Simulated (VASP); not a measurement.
A run of VASP 6.6.1 is set up as follows.

POSCAR

```
AlGaN2
1.0
    1.5677238935      0.9051258119      5.1201613484
   -1.5677238935      0.9051258119      5.1201613484
    0.0000000000     -1.8102516238      5.1201613484
Al Ga N
1 1 2
Direct
    1.0002576467      0.0002576467      0.0002576467
    0.4997971947      0.4997971947      0.4997971947
    0.3723428200      0.3723428200      0.3723428200
    0.8776023386      0.8776023386      0.8776023386
```

File INCAR.step1:

```
SYSTEM = AlGaN2
PREC = Accurate
ENCUT = 500
EDIFF = 1E-8
ISMEAR = 0
SIGMA = 0.01
LREAL = .False.
LASPH = .True.
NELM = 80
ALGO = Normal
LWAVE = .True.
LCHARG = .False.
GGA = CA
```

File INCAR.step2:

```
SYSTEM = AlGaN2
PREC = Accurate
ENCUT = 500
EDIFF = 1E-8
ISMEAR = 0
SIGMA = 0.01
LREAL = .False.
LASPH = .True.
NELM = 1
ALGO = Exact
LWAVE = .True.
LCHARG = .False.
GGA = CA
NBANDS = 43
LOPTICS = .True.
ISTART = 1
```

Contents of INCAR.step3:

```
SYSTEM = AlGaN2
PREC = Accurate
ENCUT = 500
EDIFF = 1E-8
ISMEAR = 0
SIGMA = 0.01
LREAL = .False.
LASPH = .True.
ALGO = EVGW0
LWAVE = .False.
LCHARG = .False.
GGA = CA
NELMGW = 1
NBANDS = 43
ENCUTGW = 60.0
NOMEGA = 48
PRECFOCK = Fast
ISTART = 1
NBANDSGW = 21
```

KPOINTS

```
regular mesh
0
Gamma
  4 4 4
  0 0 0
```

Potentials or basis: VASP PAW LDA potentials, release 64 (Al_GW, Ga_d_GW, N_GW).

The run is started by

```sh
$ cat potpaw_LDA.64/Al_GW/POTCAR potpaw_LDA.64/Ga_d_GW/POTCAR potpaw_LDA.64/N_GW/POTCAR > POTCAR
$ cp INCAR.step1 INCAR
$ mpirun -np 1 vasp_std > vasp.out
$ cp INCAR.step2 INCAR
$ mpirun -np 1 vasp_std > vasp.out
$ cp INCAR.step3 INCAR
$ mpirun -np 1 vasp_std > vasp.out
```

Q: Predict the quasiparticle gap.

A: 3.93 eV.

Q: Estimate the least direct quasiparticle gap.

A: 3.93 eV.

Q: Predict the band gap of the starting levels on the mesh.

A: 2.74 eV.

Q: Predict the least direct gap of the starting levels on the mesh.

A: 2.74 eV.

Caveat: the k points lie up to 0.59 Å⁻¹ apart; bands, screening cutoff and mesh are small and nothing is extrapolated, so the quasiparticle values aren't converged.

The VASP run behind this (4 atoms in its input) took 5 min on one MPI rank of AMD EPYC 9R45 (Zen 5). The host was shared with other jobs.
